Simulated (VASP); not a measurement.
Runs of VASP 6.6.1 on Sn. The structure is that of space group Im-3m (No. 229), or close to it. The cells are those of the table. This isn't the form of Sn at room conditions, which is tetragonal (white tin).

| task | level | potentials or basis | spin | cell | cutoff (eV) | gap on the mesh (eV) | pressure (GPa) | moment (μB) |
| --- | --- | --- | --- | --- | --- | --- | --- | --- |
| electric field gradients | r2SCAN | VASP PAW PBE potentials, release 64 (Sn_d) | off | a = 3.296 Å, angles 109.5°, 1 atom | 520 | none | (a) | - |
| single point | PBE | VASP PAW PBE potentials, release 64 (Sn_d) | off | a = 3.296 Å, angles 109.5°, 1 atom | 520 | none | 0.0 | - |
| relaxation of cell and atoms | PBE | VASP PAW PBE potentials, release 64 (Sn_d) | off | relaxed from a = 2.933 Å, angles 109.5°, 1 atom | 600 | none | 0.0 | - |
| single point | LDA | VASP PAW LDA potentials, release 64 (Sn_d) | off | a = 3.296 Å, angles 109.5°, 1 atom | 520 | none | -4.0 | - |
| electric field gradients | PBE | VASP PAW PBE potentials, release 64 (Sn_d) | non-collinear, zero start, SOC | a = 3.296 Å, angles 109.5°, 1 atom | 520 | - | 0.0 | 0.00 |
| single point | PBE | VASP PAW PBE potentials, release 64 (Sn_d) | non-collinear, zero start, SOC | a = 3.296 Å, angles 109.5°, 1 atom | 520 | - | 0.0 | 0.00 |
| electric field gradients | PBEsol | VASP PAW PBE potentials, release 64 (Sn_d) | off | a = 3.296 Å, angles 109.5°, 1 atom | 520 | none | -2.8 | - |

Alike in all rows: k mesh 15 × 15 × 15; smearing fermi-dirac 0.03 eV.

Question: Fill in the values left out.

Answer: (a) -1.3.

Caveats: spin-orbit coupling is left out, which moves the levels of the heavy elements (at least some runs); the PAW data sets were made with another functional, which shifts forces and pressure a little (at least some runs); the cell stands under tension (at least some runs).

A k mesh can miss the band edges, and rows without SOC leave out spin-orbit coupling on Sn.

A gap of «none» marks levels without a gap at the run's occupations.

Cost: 7 timed runs behind this took 55 s to 4.8 min of wall time each (median 2.1 min), on one MPI rank of AMD EPYC 7R43 (Zen 3). Of these: LDA single point, 55 s; PBE single point, 69 s; PBE cell relaxation, 2.1 min; PBE single point with spin-orbit coupling, 3.8 min. Launch command of the longest: `mpirun -np 1 vasp_std > vasp.out`. This isn't a like-for-like benchmark. The hosts were shared, so the times are rough.
